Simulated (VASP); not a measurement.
# Y (P4/mmm) in VASP: further runs

Runs on Y. Level: PBE. Tasks: single point, relaxation of cell and atoms.

Program: VASP 6.6.1. These are calculated values, not measurements. Logs are shortened: lines on timing, memory, paths and dates and some standing lists are left out, and cuts for length are marked.

**1. The cell of the first run**

The structure is tetragonal, space group P4/mmm (No. 123). Conventional cell: a = 3.039 Å, b = 3.039 Å, c = 3.839 Å, α = 90.00°, β = 90.00°, γ = 90.00°. Within 4.0 Å of Y (site symmetry 4/mmm) lie 6 Y at 3.04 to 3.84 Å.

The cell was generated, and may not be a known phase.

**2. Single point, PBE**

The input, INCAR:

```
SYSTEM = Y
PREC = Accurate
ENCUT = 500
EDIFF = 1E-6
ISMEAR = 0
SIGMA = 0.1
LREAL = .FALSE.
LASPH = .TRUE.
NELM = 120
ALGO = Normal
ISIF = 2
LWAVE = .FALSE.
LCHARG = .TRUE.
GGA = PE
LELF = .TRUE.
LVHAR = .TRUE.
NBANDS = 12
GGA_COMPAT = .FALSE.
```

The input, KPOINTS:

```
regular mesh
0
G
  6 6 4
  0 0 0
```

The input, POSCAR:

```
Y
1.0
    3.0392424100      0.0000000000      0.0000000000
    0.0000000000      3.0392424100      0.0000000000
    0.0000000000      0.0000000000      3.8390958900
Y
1
Direct
    0.5000000000      0.5000000000      0.5000000000
```

Potentials or basis: VASP PAW PBE potentials, release 64 (Y_sv).

The run is started by

```console
> cat potpaw_PBE.64/Y_sv/POTCAR > POTCAR
> mpirun -np 1 vasp_std > vasp.out
```

OUTCAR:

```text
SYSTEM = Y
   PREC = Accurate
   ENCUT = 500
   EDIFF = 1E-6
   ISMEAR = 0
   LREAL = .FALSE.
   LASPH = .TRUE.
   NELM = 120
   ISIF = 2
   GGA = PE

 ion  position               nearest neighbor table
   1  0.500  0.500  0.500-

  LATTYP: Found a simple tetragonal cell.
 ALAT       =     3.0392424100
 C/A-ratio  =     1.2631752826

  Lattice vectors:

 A1 = (   3.0392424100,   0.0000000000,   0.0000000000)
 A2 = (   0.0000000000,   3.0392424100,   0.0000000000)
 A3 = (   0.0000000000,   0.0000000000,   3.8390958900)

Analysis of symmetry for initial positions (statically):
=====================================================================
 Subroutine PRICEL returns:
 Original cell was already a primitive cell.

 Routine SETGRP: Setting up the symmetry group for a
 simple tetragonal supercell.

 Subroutine GETGRP returns: Found 16 space group operations
 (whereof 16 operations were pure point group operations)
 out of a pool of 16 trial point group operations.

The static configuration has the point symmetry D_4h.

Analysis of symmetry for dynamics (positions and initial velocities):
=====================================================================
 Subroutine PRICEL returns:
 Original cell was already a primitive cell.

 Routine SETGRP: Setting up the symmetry group for a
 simple tetragonal supercell.

 Subroutine GETGRP returns: Found 16 space group operations
 (whereof 16 operations were pure point group operations)
 out of a pool of 16 trial point group operations.

The dynamic configuration has the point symmetry D_4h.

 Subroutine INISYM returns: Found 16 space group operations
 (whereof 16 operations are pure point group operations),
 and found     1 'primitive' translations

----------------------------------------------------------------------------------------

                                     Primitive cell

  volume of cell :      35.4617

  direct lattice vectors                    reciprocal lattice vectors
     3.039242410  0.000000000  0.000000000     0.329029365  0.000000000  0.000000000
     0.000000000  3.039242410  0.000000000     0.000000000  0.329029365  0.000000000
     0.000000000  0.000000000  3.839095890     0.000000000  0.000000000  0.260477995

  length of vectors
     3.039242410  3.039242410  3.839095890     0.329029365  0.329029365  0.260477995

  position of ions in fractional coordinates (direct lattice)
     0.500000000  0.500000000  0.500000000

  ion indices of the primitive-cell ions
   primitive index   ion index
                 1           1

----------------------------------------------------------------------------------------

 KPOINTS: regular mesh

Automatic generation of k-mesh.
 Grid dimensions read from file:
 generate k-points for:    6    6    4

 Generating k-lattice:

  Cartesian coordinates                     Fractional coordinates (reciprocal lattice)
     0.054838227  0.000000000  0.000000000     0.166666667  0.000000000  0.000000000
     0.000000000  0.054838227  0.000000000     0.000000000  0.166666667  0.000000000
     0.000000000  0.000000000  0.065119499     0.000000000  0.000000000  0.250000000

  Length of vectors
     0.054838227  0.054838227  0.065119499

  Shift w.r.t. Gamma in fractional coordinates (k-lattice)
     0.000000000  0.000000000  0.000000000

 Subroutine IBZKPT returns following result:
 ===========================================

 Found     30 irreducible k-points:

 Following reciprocal coordinates:
            Coordinates               Weight
  0.000000  0.000000  0.000000      1.000000
  0.166667  0.000000  0.000000      4.000000
  0.333333  0.000000  0.000000      4.000000
  0.500000  0.000000  0.000000      2.000000
  0.166667  0.166667  0.000000      4.000000
  0.333333  0.166667  0.000000      8.000000
[... 16 lines left out ...]
  0.333333  0.000000  0.500000      4.000000
  0.500000  0.000000  0.500000      2.000000
 [... further k-points ...]
   k-points           NKPTS =     30   k-points in BZ     NKDIM =     30   number of bands    NBANDS=     12
   number of dos      NEDOS =    301   number of ions     NIONS =      1
   total plane-waves  NPLWV =  16128
   dimension x,y,z NGX =    24 NGY =   24 NGZ =   28
   dimension x,y,z NGXF=    48 NGYF=   48 NGZF=   56
   ions per type =               1
   NGX,Y,Z   is equivalent  to a cutoff of  13.13, 13.13, 12.12 a.u.
   NGXF,Y,Z  is equivalent  to a cutoff of  26.26, 26.26, 24.25 a.u.
 SYSTEM =  Y
   PREC   = accura    normal or accurate (medium, high low for compatibility)
   ISTART =      0    job   : 0-new  1-cont  2-samecut
   ICHARG =      2    charge: 1-file 2-atom 10-const
   ISPIN  =      1    spin polarized calculation?
   LNONCOLLINEAR =      F non collinear calculations
   LSORBIT =      F    spin-orbit coupling
   LASPH  =      T    aspherical Exc in radial PAW
   ENCUT  =  500.0 eV  36.75 Ry    6.06 a.u.   5.54  5.54  7.00*2*pi/ulx,y,z
   NELM   =    120;   NELMIN=  2; NELMDL= -5     # of ELM steps
   EDIFF  = 0.1E-05   stopping-criterion for ELM
   LREAL  =      F    real-space projection
   EDIFFG = 0.1E-04   stopping-criterion for IOM
   NSW    =      0    number of steps for IOM
   IBRION =     -1    ionic relax: 0-MD 1-quasi-New 2-CG
   NFREE  =      0    steps in history (QN), initial steepest desc. (CG)
   ISIF   =      2    stress and relaxation
   ISYM   =      2    0-nonsym 1-usesym 2-fastsym
   POTIM  = 0.5000    time-step for ionic-motion
   TEBEG  =    0.0;   TEEND  =   0.0 temperature during run
   PSTRESS=    0.0 pullay stress
   NELECT =      11.0000    total number of electrons
   NUPDOWN=      -1.0000    fix difference up-down
   EMIN   =  10.00;   EMAX   =-10.00  energy-range for DOS
   EFERMI =   0.00;   METHOD = LEGACY
   ISMEAR =     0;   SIGMA  =   0.10  broadening in eV -4-tet -1-fermi 0-gaus
   EFERMI_NEDOS =   21; number of points for ismear=-14 and -15
   IALGO  =     38    algorithm
   IMIX   =      4    mixing-type and parameters
     AMIX     =   0.40;   BMIX     =  1.00
     AMIX_MAG =   1.60;   BMIX_MAG =  1.00
  volume/ion in A,a.u.               =      35.46       239.31
  Fermi-wavevector in a.u.,A,eV,Ry     =   1.108203  2.094199 16.709493  1.228113
  Thomas-Fermi vector in A             =   2.244727
   LORBIT       =      0    0 simple, 1 ext, 2 COOP (PROOUT), +10 PAW based schemes
   GGA     = PE    functional components
   LHFCALC =     F    Hartree Fock is set to
   AEXX    =    0.0000 exact exchange contribution
   IVDW    =     0    specifies the selected vdW correction
   LEPSILON=     F    determine dielectric tensor
   LRPA    =     F    only Hartree local field effects (RPA)
 non-spin polarized calculation
 Gauss-broadening in eV      SIGMA  =   0.10
  energy-cutoff  :      500.00
  volume of cell :       35.46
 maximum number of plane-waves:       926
 NGX is ok and might be reduce to    24

 number of electron      11.0000001 magnetization

 Free energy of the ion-electron system (eV)
  ---------------------------------------------------
  ext. energy  EPLUGINS =         0.00000000
  ---------------------------------------------------
  free energy    TOTEN  =        -5.48746471 eV

  energy without entropy =       -5.47556616  energy(sigma->0) =       -5.48151543

 E-fermi :   2.5810     XC(G=0):  -9.0157

 val. band max:        2.5630777746   @ k =   0.3333   0.1667   0.5000
 cond. band min:       2.6228729221   @ k =   0.1667   0.0000   0.5000
 fundamental gap:      0.0597951474
 Fermi energy:         2.5809670252

 k-point     1 :       0.0000    0.0000    0.0000
  band No.  band energies     occupation
      1     -40.4834      2.00000
      2     -20.4188      2.00000
      3     -19.8333      2.00000
      4     -19.8333      2.00000
      5      -1.7541      2.00000
      6       1.7597      2.00000
      7       1.8267      2.00000
      8       7.5282      0.00000
      9       7.5282      0.00000
     10       8.8550      0.00000
     11       9.2396      0.00000
     12      14.7561      0.00000

 k-point     2 :       0.1667    0.0000    0.0000
  band No.  band energies     occupation
      1     -40.4474      2.00000
      2     -20.3833      2.00000
      3     -20.1667      2.00000
      4     -19.8045      2.00000
      5      -1.1383      2.00000
      6       2.0263      2.00000
      7       2.5500      1.33865
      8       5.7520      0.00000
      9       7.6376      0.00000
     10       7.8017      0.00000
     11      11.0282      0.00000
     12      11.9305      0.00000

 k-point     3 :       0.3333    0.0000    0.0000
  band No.  band energies     occupation
      1     -40.3744      2.00000
      2     -20.7850      2.00000
      3     -20.3114      2.00000
      4     -19.7463      2.00000
      5       0.2679      2.00000
      6       2.5597      1.23591
      7       3.7618      0.00000
      8       4.0387      0.00000
      9       6.3565      0.00000
     10       7.8692      0.00000
     11      10.1104      0.00000
     12      12.9656      0.00000
[... 286 lines left out ...]
 k-point    23 :       0.3333    0.0000    0.5000
  band No.  band energies     occupation
      1     -40.3657      2.00000
      2     -20.7656      2.00000
      3     -20.4605      2.00000
      4     -19.7378      2.00000
      5       1.2252      2.00000
      6       1.7352      2.00000
      7       4.6369      0.00000
      8       5.6635      0.00000
      9       6.4940      0.00000
     10       7.1556      0.00000
     11       7.4133      0.00000
     12      12.9460      0.00000

 k-point    24 :       0.5000    0.0000    0.5000
  band No.  band energies     occupation
      1     -40.3288      2.00000
      2     -21.0521      2.00000
      3     -20.4179      2.00000
      4     -19.7087      2.00000
      5       0.9398      2.00000
      6       2.2428      2.00000
      7       5.7446      0.00000
      8       5.7706      0.00000
      9       5.9318      0.00000
     10       7.3381      0.00000
     11       7.6624      0.00000
     12      12.4483      0.00000

 [... further k-points ...]

------------------------ aborting loop because EDIFF is reached ----------------------------------------

  FORCE on cell =-STRESS in cart. coord.  units (eV):
  Direction    XX          YY          ZZ          XY          YZ          ZX
  --------------------------------------------------------------------------------------
  -------------------------------------------------------------------------------------
  Total        1.3523232      1.3523232     -1.6832224      0.0000000     -0.0000000      0.0000000
  in kB       61.0986248     61.0986248    -76.0488126      0.0000000     -0.0000000      0.0000000
  external PRESSURE =      15.3828124 kB  Pullay stress =       0.0000000 kB

 VOLUME and BASIS-vectors are now :
 -----------------------------------------------------------------------------
  energy-cutoff  :      500.00
  volume of cell :       35.46
      direct lattice vectors                 reciprocal lattice vectors
     3.039242410  0.000000000  0.000000000     0.329029365  0.000000000  0.000000000
     0.000000000  3.039242410  0.000000000     0.000000000  0.329029365  0.000000000
     0.000000000  0.000000000  3.839095890     0.000000000  0.000000000  0.260477995

 POSITION                                       TOTAL-FORCE (eV/Angst)
 -----------------------------------------------------------------------------------
      1.51962      1.51962      1.91955         0.000000      0.000000      0.000000
 -----------------------------------------------------------------------------------
    total drift:                                0.000000     -0.000000     -0.000000

  FREE ENERGIE OF THE ION-ELECTRON SYSTEM (eV)
  ---------------------------------------------------
  free  energy   TOTEN  =        -5.4874647064 eV

  energy  without entropy=       -5.4755661591  energy(sigma->0) =       -5.48151543
```

It took 9.9 s on 1 thread of Intel Xeon 8481C, shared host; peak memory 0.15 GiB.

What came out:

| Property | Result |
| --- | --- |
| Free energy | -5.4875 eV |
| Pressure | 1.5 GPa |
| Band gap on the k mesh | zero (an odd number of electrons rules out a gap without spin polarisation) |

Caveat: the k points lie up to 0.41 Å⁻¹ apart, too coarse for converged energies and pressures of a metal.

(Continued in part 2 of 2.)

The gap in the log of VASP goes by the Fermi energy; the results here count the filled bands.